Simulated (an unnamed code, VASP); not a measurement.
## Two plane-wave programs on Ga3Se

Contents of INCAR:

```
ALGO = Normal ; EDIFF = 1E-6
ENCUT = 520 ; GGA = PE
ISIF = 2 ; ISMEAR = 0
IVDW = 12 ; LASPH = T
LCHARG = T ; LELF = T
LREAL = F ; LVHAR = T
LWAVE = F ; NBANDS = 30
NELM = 80 ; PREC = Accurate
SIGMA = 0.15
```

KPOINTS

```
k-points
0
Gamma
  12 12 12
```

The input POSCAR:

```
Ga3Se
1.0
    4.3884644704      0.0000000000      0.0000000000
    0.0000000000      4.3884644704      0.0000000000
    0.0000000000      0.0000000000      4.4533186252
Ga Se
3 1
Direct
    0.0000000000      0.5000000000      0.5000000000
    0.5000000000      0.0000000000      0.5000000000
    0.5000000000      0.5000000000      0.0000000000
    0.0000000000      0.0000000000      0.0000000000
```

Input for the unnamed code:

```yaml
crystal:
  lattice:
    - [4.3884644704, 0.0, 0.0]
    - [0.0, 4.3884644704, 0.0]
    - [0.0, 0.0, 4.4533186252]
  atoms:
    - { symbol: Ga, position: [0.0, 0.5, 0.5] }
    - { symbol: Ga, position: [0.5, 0.0, 0.5] }
    - { symbol: Ga, position: [0.5, 0.5, 0.0] }
    - { symbol: Se, position: [0.0, 0.0, 0.0] }
basis:
  ecutwfc: 420
kpoints:
  mp_grid: { grid: [12, 12, 12] }
hamiltonian:
  xc: pbe
  dispersion: d3bj
scf:
  occupations: { method: gaussian, width: 0.15 }
output:
  forces: true
  stress: true
  eigenvalues: true
```

Change from the starting cell: strain +0.015 along x and y, +0.030 along z, atoms carried along.

Alike in both runs: task single point; functional PBE; dispersion D3(BJ); k mesh 12 × 12 × 12; occupations gaussian, width 0.15 eV; no spin polarisation.

|  | VASP | unnamed code |
| --- | --- | --- |
| version | VASP 6.6.1 | unnamed code |
| potentials or method | VASP PAW PBE potentials, release 64 (Ga_d, Se) | scalar-relativistic, plane waves, PAW |
| plane-wave cutoff (eV) | 520 | 420 |
| valence electrons in the cell | 45 | 55 |

|  | VASP | unnamed code | unnamed code less VASP |
| --- | --- | --- | --- |
| gap on the k mesh at the Fermi level (eV) | none | none | - |
| pressure (GPa) | -2.3 | -2.3 | -0.01 |

A gap of «none» marks a metal or a gap that the smearing closes. VASP's potentials hold 45 valence electrons a cell and the unnamed code's 55, so a difference there can come from the potentials and not from the codes.

How long it took:

|  | unnamed code | VASP |
| --- | --- | --- |
| wall time | 7 s | not given |
| run on | 2 threads | 1 core |
| processor | Intel Xeon 6975P-C (Granite Rapids) | Intel Xeon Platinum 8488C (Sapphire Rapids) |
| launch command | `dft run input.yaml --threads 2 --pin off --max-ram 5120MiB --backend cpu --events-out ev --progress --plain --runs-dir out` | `mpirun -np 1 vasp_std > vasp.out` |

Each time is that of a single run on a host shared with other jobs, which can slow it. A run may also have computed things that aren't shown. The unnamed code was a development build. These times show the scale of the cost.
